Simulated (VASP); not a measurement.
# Mg8HO8 (a cell with a defect) in VASP: a series of runs

Runs on Mg8HO8 (a cell with a defect). Level: PBE. Tasks: single point.

All numbers are computed with VASP 6.6.1; they aren't measurements. Logs are shortened: lines on timing, memory, paths and dates and some standing lists are left out, and cuts for length are marked.

## (1) The cell of the first run

The cell holds a defect, 17 atoms: a = 5.978 Å, b = 5.978 Å, c = 5.978 Å, α = 60.00°, β = 60.00°, γ = 60.00°.

## (2) Single point, PBE

The input, INCAR:

```
SYSTEM = Mg8HO8
PREC = Accurate
ENCUT = 520
EDIFF = 1E-7
ISMEAR = 0
SIGMA = 0.05
LREAL = Auto
LASPH = .TRUE.
NELM = 100
ALGO = Normal
ISIF = 2
LWAVE = .FALSE.
LCHARG = .FALSE.
GGA = PE
NELECT = 64.0
NBANDS = 46
```

The input, KPOINTS:

```
regular mesh
0
G
  2 2 2
  0 0 0
```

The input, POSCAR:

```
Mg8HO8
1.0
    0.0000000000      4.2270000000      4.2270000000
    4.2270000000      0.0000000000      4.2270000000
    4.2270000000      4.2270000000      0.0000000000
Mg O H
8 8 1
Direct
    0.0251441921      0.0113180743      0.0017230897
   -0.0132817601      0.0075017743      0.5088199669
   -0.0129458245      0.5179858055     -0.0022046369
   -0.0044764608      0.5115370239      0.5024986988
    0.4512370476      0.0115590253      0.0020908446
    0.4890325290      0.0165603265      0.4954706648
    0.4893084930      0.5046723445      0.0068805299
    0.4800541755      0.5115195174      0.5025417554
    0.2253765082      0.2668449255      0.2575059144
    0.2378733144      0.2665757038      0.7476717530
    0.2378517861      0.7569946771      0.2572475751
    0.2507001419      0.7564687722      0.7472444996
    0.7400844571      0.2670951029      0.2576697421
    0.7380123019      0.2211142654      0.7930108824
    0.7380328838      0.8022822333      0.2117991483
    0.7353831322      0.7566603974      0.7475009463
    0.7378536787      0.0124432221      0.0017945351
```

Potentials or basis: VASP PAW PBE potentials, release 64 (Mg, O, H).

Launch:

```sh
$ cat potpaw_PBE.64/Mg/POTCAR potpaw_PBE.64/O/POTCAR potpaw_PBE.64/H/POTCAR > POTCAR
$ mpirun -np 1 vasp_std > vasp.out
```

OUTCAR:

```text
SYSTEM = Mg8HO8
   PREC = Accurate
   ENCUT = 520
   EDIFF = 1E-7
   ISMEAR = 0
   LREAL = Auto
   LASPH = .TRUE.
   NELM = 100
   ISIF = 2
   GGA = PE
   NELECT = 64.0

 ion  position               nearest neighbor table
   1  0.025  0.011  0.002-  17 1.71  10 1.99  11 1.99  14 2.12  15 2.12  12 2.16  13 2.17   5 2.55
                             6 2.91   7 2.91   3 2.91   2 2.91   4 2.99   4 3.00   2 3.08   3 3.08
   2  0.987  0.008  0.509-  13 2.11   9 2.11  14 2.11  11 2.12  16 2.12  12 2.13   5 2.91   1 2.91
                             3 2.92   8 2.96   4 2.96   6 2.99   6 2.99   4 3.02   8 3.02   3 3.05
   3  0.987  0.518  0.998-  13 2.11   9 2.11  15 2.12  10 2.12  16 2.12  12 2.12   5 2.91   1 2.91
                             2 2.92   8 2.95   4 2.96   7 2.99   7 2.99   4 3.02   8 3.02   2 3.05
   4  0.996  0.512  0.502-  10 2.06  11 2.06   9 2.07  16 2.07  14 2.32  15 2.32   8 2.90   6 2.95
                             3 2.96   7 2.96   2 2.96   1 2.99   1 3.00   2 3.02   7 3.02   3 3.02
   5  0.451  0.012  0.002-  17 1.72  10 1.99  11 1.99  14 2.12  15 2.12  16 2.16   9 2.17   1 2.55
                             6 2.91   3 2.91   7 2.91   2 2.91   8 2.99   8 3.00   2 3.08   7 3.08
   6  0.489  0.017  0.495-  16 2.11  12 2.11  15 2.12  13 2.12   9 2.12  10 2.12   1 2.91   5 2.91
                             7 2.92   8 2.95   4 2.95   2 2.99   2 2.99   4 3.02   8 3.03   7 3.06
   7  0.489  0.505  0.007-  16 2.11  12 2.11  14 2.11  13 2.12   9 2.12  11 2.12   1 2.91   5 2.91
                             6 2.92   8 2.96   4 2.96   3 2.99   3 2.99   4 3.02   8 3.02   6 3.06
   8  0.480  0.512  0.503-  10 2.06  11 2.06  13 2.07  12 2.07  14 2.32  15 2.32   4 2.90   6 2.95
                             3 2.95   7 2.96   2 2.96   5 2.99   5 3.00   2 3.02   7 3.02   3 3.02
   9  0.225  0.267  0.258-   4 2.07   2 2.11   3 2.11   6 2.12   7 2.12   5 2.17
  10  0.238  0.267  0.748-   5 1.99   1 1.99   8 2.06   4 2.06   3 2.12   6 2.12
  11  0.238  0.757  0.257-   5 1.99   1 1.99   8 2.06   4 2.06   2 2.12   7 2.12
  12  0.251  0.756  0.747-   8 2.07   7 2.11   6 2.11   3 2.12   2 2.13   1 2.16
  13  0.740  0.267  0.258-   8 2.07   2 2.11   3 2.11   7 2.12   6 2.12   1 2.17
  14  0.738  0.221  0.793-  17 1.25   7 2.11   2 2.11   1 2.12   5 2.12   4 2.32   8 2.32
  15  0.738  0.802  0.212-  17 1.26   6 2.12   3 2.12   1 2.12   5 2.12   4 2.32   8 2.32
  16  0.735  0.757  0.748-   4 2.07   7 2.11   6 2.11   3 2.12   2 2.12   5 2.16
  17  0.738  0.012  0.002-  14 1.25  15 1.26   1 1.71   5 1.72

  LATTYP: Found a face centered cubic cell.
 ALAT       =     8.4540000000

  Lattice vectors:

 A1 = (   0.0000000000,   4.2270000000,   4.2270000000)
 A2 = (   4.2270000000,   0.0000000000,   4.2270000000)
 A3 = (   4.2270000000,   4.2270000000,   0.0000000000)

Analysis of symmetry for initial positions (statically):
=====================================================================
 Subroutine PRICEL returns:
 Original cell was already a primitive cell.

 Routine SETGRP: Setting up the symmetry group for a
 face centered cubic supercell.

 Subroutine GETGRP returns: Found  1 space group operations
 (whereof  1 operations were pure point group operations)
[... 148 lines left out ...]
     AMIX     =   0.40;   BMIX     =  1.00
     AMIX_MAG =   1.60;   BMIX_MAG =  1.00
  volume/ion in A,a.u.               =       8.89        59.96
  Fermi-wavevector in a.u.,A,eV,Ry     =   1.229587  2.323582 20.570431  1.511884
  Thomas-Fermi vector in A             =   2.364468
   LORBIT       =      0    0 simple, 1 ext, 2 COOP (PROOUT), +10 PAW based schemes
   GGA     = PE    functional components
   LHFCALC =     F    Hartree Fock is set to
   AEXX    =    0.0000 exact exchange contribution
   IVDW    =     0    specifies the selected vdW correction
   LEPSILON=     F    determine dielectric tensor
   LRPA    =     F    only Hartree local field effects (RPA)
 non-spin polarized calculation
 Gauss-broadening in eV      SIGMA  =   0.05
  energy-cutoff  :      520.00
  volume of cell :      151.05
 maximum number of plane-waves:      4092
 NGX is ok and might be reduce to    48

 number of electron      64.0000000 magnetization

 Free energy of the ion-electron system (eV)
  ---------------------------------------------------
  ext. energy  EPLUGINS =         0.00000000
  ---------------------------------------------------
  free energy    TOTEN  =      -101.79542803 eV

  energy without entropy =     -101.79542803  energy(sigma->0) =     -101.79542803

 E-fermi :   3.4811     XC(G=0): -10.9951

 val. band max:        3.1949417121   @ k =   0.0000   0.0000   0.0000
 cond. band min:       7.4948551358   @ k =   0.0000   0.0000   0.0000
 fundamental gap:      4.2999134237
 Fermi energy:         3.4810740696

 k-point     1 :       0.0000    0.0000    0.0000
  band No.  band energies     occupation
      1     -15.1022      2.00000
      2     -13.5233      2.00000
      3     -13.4483      2.00000
      4     -12.8830      2.00000
      5     -12.5267      2.00000
      6     -12.4524      2.00000
[... 365 lines left out ...]
     43      14.3497      0.00000
     44      14.4335      0.00000
 [bands above 44 left out]

------------------------ aborting loop because EDIFF is reached ----------------------------------------

  FORCE on cell =-STRESS in cart. coord.  units (eV):
  Direction    XX          YY          ZZ          XY          YZ          ZX
  --------------------------------------------------------------------------------------
  -------------------------------------------------------------------------------------
  Total       -4.3888098     -0.0206269     -0.0203321      0.0023003      6.7901337     -0.0004133
  in kB      -46.5511705     -0.2187846     -0.2156585      0.0243984     72.0215009     -0.0043842
  external PRESSURE =     -15.6618712 kB  Pullay stress =       0.0000000 kB

 VOLUME and BASIS-vectors are now :
 -----------------------------------------------------------------------------
  energy-cutoff  :      520.00
  volume of cell :      151.05
      direct lattice vectors                 reciprocal lattice vectors
     0.000000000  4.227000000  4.227000000    -0.118287201  0.118287201  0.118287201
     4.227000000  0.000000000  4.227000000     0.118287201 -0.118287201  0.118287201
     4.227000000  4.227000000  0.000000000     0.118287201  0.118287201 -0.118287201

 POSITION                                       TOTAL-FORCE (eV/Angst)
 -----------------------------------------------------------------------------------
      0.05513      0.11357      0.15413         0.011759      0.046287     -0.010323
      2.18249      6.32164      4.20257        -0.035073      0.009804     -0.005758
      6.40721      8.38996      6.36180         0.025541     -0.004553      0.005639
      4.28633      6.33214      6.37035         0.010252     -0.007081      0.040496
      0.05770      1.91622      1.95624         0.004206      0.026057     -0.026117
      2.16436      4.16150      2.13714        -0.019504      0.012114     -0.016057
[... 9 lines left out ...]
      6.35809      6.26815      6.30687        -0.022778     -0.008213      0.004782
      0.06018      3.12649      3.17150         0.003703     -0.003115     -0.005501
 -----------------------------------------------------------------------------------
    total drift:                               -0.004997      0.001932      0.004401

  FREE ENERGIE OF THE ION-ELECTRON SYSTEM (eV)
  ---------------------------------------------------
  free  energy   TOTEN  =      -101.7954280313 eV

  energy  without entropy=     -101.7954280313  energy(sigma->0) =     -101.79542803
```

stdout:

```text
POSCAR found type information on POSCAR MgO H
 POSCAR found :  3 types and      17 ions
 scaLAPACK will be used
 LDA part: xc-table for (Slater+PW92), standard interpolation
 POSCAR, INCAR and KPOINTS ok, starting setup
 FFT: planning ... GRIDC
 FFT: planning ... GRID_SOFT
 FFT: planning ... GRID
 WAVECAR not read
 entering main loop
 the old and the new charge density differ
 old charge density:    65.00000 new   64.00000
    0.196E+01
```

Wall time 2.4 min (1 thread of Intel Xeon 8481C, shared host); peak memory 0.33 GiB.

What came out:

* Free energy: -101.7954 eV
* Largest force: 0.053 eV/Å

Forces in eV/Å, atoms in the order of the input:
```
Mg   0.012  0.046 -0.010
Mg  -0.035  0.010 -0.006
Mg   0.026 -0.005  0.006
Mg   0.010 -0.007  0.040
Mg   0.004  0.026 -0.026
Mg  -0.020  0.012 -0.016
Mg   0.041 -0.014  0.007
Mg   0.012 -0.034  0.016
O    0.003 -0.001 -0.005
O   -0.008 -0.007 -0.007
O   -0.005 -0.007 -0.004
O   -0.005 -0.004  0.005
O   -0.016  0.007 -0.002
O   -0.002 -0.039  0.035
O    0.001  0.029 -0.032
O   -0.023 -0.008  0.005
H    0.004 -0.003 -0.006
```

Caveat: the k points lie up to 0.64 Å⁻¹ apart; the cell carries a net charge on a neutralising background, which shifts energy and pressure; the cell is charged against a uniform background, so pressure and absolute levels hang on convention.

## (3) Single point, PBE

The input, INCAR:

```
PREC = Accurate
ENCUT = 520
EDIFF = 1E-6
ISMEAR = 0
SIGMA = 0.05
LREAL = Auto
LASPH = True
NELM = 100
ALGO = Normal
ISIF = 2
LWAVE = False
LCHARG = False
GGA = PE
NELECT = 64.0
NBANDS = 46
```

The input, KPOINTS:

```
Automatic mesh
0
Gamma
  2 2 2
```

The input, POSCAR:

```
Mg8HO8
1.0
    0.0000000000      4.2270000000      4.2270000000
    4.2270000000      0.0000000000      4.2270000000
    4.2270000000      4.2270000000      0.0000000000
Mg O H
8 8 1
Direct
    0.0262022711      0.0104378992      0.0031256210
   -0.0122585758      0.0060253135      0.5106709250
   -0.0118517861      0.5165851668     -0.0007155193
   -0.0031382777      0.5104834398      0.5036055122
    0.4524056068      0.0106128460      0.0032859002
    0.4903521410      0.0150057961      0.4965858765
    0.4902985569      0.5037440265      0.0079654601
    0.4812267566      0.5104756328      0.5036260942
    0.2262594038      0.2656864206      0.2588491838
    0.2392793944      0.2651123728      0.7486035013
    0.2390511001      0.7559207476      0.2582791578
    0.2518407854      0.7551315354      0.7484615567
    0.7414350603      0.2656929264      0.2588566359
    0.7390632837      0.2205049681      0.7936930447
    0.7391741188      0.8016139106      0.2123733144
    0.7367859002      0.7551672581      0.7484925479
    0.7393070736      0.0091793234      0.0045564230
```

Potentials or basis: VASP PAW PBE potentials, release 64 (Mg, O, H).

Launch:

```sh
$ cat potpaw_PBE.64/Mg/POTCAR potpaw_PBE.64/O/POTCAR potpaw_PBE.64/H/POTCAR > POTCAR
$ mpirun -np 1 vasp_std > vasp.out
```

It took 2.3 min on 1 thread of Intel Xeon 8481C, shared host; peak memory 0.33 GiB.

The run converged. Its results:

```yaml
Free_energy: -101.7958 eV
Largest_force: 0.054 eV/Å
```

Forces in eV/Å, atoms in the order of the input:
```
Mg   0.009  0.002  0.016
Mg  -0.019 -0.009  0.010
Mg  -0.009 -0.007  0.008
Mg  -0.002  0.023  0.004
Mg   0.004 -0.018 -0.003
Mg   0.028  0.007 -0.006
Mg   0.006 -0.001  0.001
Mg  -0.002 -0.004 -0.021
O   -0.005  0.000  0.008
O    0.009 -0.003  0.000
O   -0.005  0.005 -0.002
O   -0.001 -0.008  0.007
O   -0.007 -0.008 -0.002
O   -0.006 -0.038  0.038
O   -0.003  0.030 -0.029
O   -0.003 -0.007  0.007
H    0.008  0.035 -0.036
```

Levels at points of the mesh, in eV from the Fermi level:
| k point | band 28 | band 29 | band 30 | band 31 | band 32 | band 33 | band 34 | band 35 | band 36 | band 37 |
| --- | --- | --- | --- | --- | --- | --- | --- | --- | --- | --- |
| (0.00, 0.00, 0.00) | -0.60 | -0.59 | -0.34 | -0.32 | -0.28 | 4.02 | 6.52 | 7.60 | 7.61 | 7.80 |
| (0.50, 0.00, 0.00) | -1.19 | -0.77 | -0.57 | -0.56 | -0.51 | 5.57 | 6.75 | 8.28 | 9.18 | 9.21 |
| (0.00, 0.50, 0.00) | -1.12 | -0.73 | -0.67 | -0.51 | -0.49 | 6.48 | 6.67 | 8.56 | 8.94 | 9.33 |
| (0.00, 0.00, 0.50) | -1.12 | -0.73 | -0.67 | -0.51 | -0.49 | 6.48 | 6.67 | 8.56 | 8.94 | 9.33 |
| (0.50, 0.50, 0.50) | -1.19 | -0.77 | -0.57 | -0.56 | -0.51 | 5.57 | 6.75 | 8.28 | 9.18 | 9.21 |
| (0.50, 0.50, 0.00) | -0.97 | -0.96 | -0.95 | -0.89 | -0.83 | 7.13 | 7.61 | 8.52 | 8.83 | 8.95 |
| (0.00, 0.50, 0.50) | -1.32 | -0.69 | -0.68 | -0.59 | -0.58 | 6.08 | 7.73 | 8.28 | 9.03 | 9.16 |
| (0.50, 0.00, 0.50) | -0.97 | -0.96 | -0.95 | -0.89 | -0.83 | 7.13 | 7.61 | 8.52 | 8.83 | 8.95 |

Caveat: the k points lie up to 0.64 Å⁻¹ apart; the cell carries a net charge on a neutralising background, which shifts energy and pressure; the cell is charged against a uniform background, so pressure and absolute levels hang on convention.
